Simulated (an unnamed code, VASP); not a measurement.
## Two plane-wave programs on TiSi2

```
Ti Si
1.0
     1.74960   -7.24730    0.00000
     1.74960    7.24730    0.00000
     0.00000    0.00000    3.53048
Ti Si
2 4
Direct
  0.89681 0.10319 0.75000
  0.10319 0.89681 0.25000
  0.55914 0.44086 0.75000
  0.44086 0.55914 0.25000
  0.24983 0.75017 0.75000
  0.75017 0.24983 0.25000
```

Change from the starting cell: volume 14.922 Å^3 an atom, stretch along b over the lengths across it, relative to the relaxed cell 1.0835.

Alike in both runs: task single point; functional PBE; k mesh 12 × 12 × 12; occupations gaussian, width 0.15 eV; no spin polarisation.

```csv
,VASP,unnamed code
version,VASP 6.6.1,unnamed code
potentials or method,"VASP PAW PBE potentials, release 64 (Ti_sv, Si)","scalar-relativistic, plane waves, PAW"
plane-wave cutoff (eV),520,520
valence electrons in the cell,40,40
```

|  | VASP | unnamed code | unnamed code less VASP |
| --- | --- | --- | --- |
| gap on the k mesh at the Fermi level (eV) | none | none | - |
| pressure (GPa) | -2.8 | -2.8 | +0.01 |
| traceless stress, the component that is largest in VASP (GPa) | -8.97 | -8.95 | +0.013 |
| rms of the force components (eV/Å) | 0.254 | 0.252 | -0.0018 |

Atom by atom the forces differ by 0.003 eV/Å (rms over components). A gap of «none» marks a metal or a gap that the smearing closes. With one functional, cell and mesh, what is left measures potentials, basis and numerics.

Cost of the runs:

|  | VASP | unnamed code |
| --- | --- | --- |
| wall time | not given | 13 s |
| run on | 1 core | 4 threads |
| processor | Intel Xeon Platinum 8175M (Skylake/Cascade Lake) | AMD EPYC 7R43 (Zen 3) |
| launch command | `mpirun -np 1 vasp_std > vasp.out` | `dft run input.yaml --threads 4 --pin off --max-ram 8192MiB --backend cpu --events-out ev --progress --plain --runs-dir out` |

Each run was timed once on a host shared with other jobs, which can slow it. A run may also have computed things that aren't shown. The unnamed code was a development build. These times show the scale of the cost.
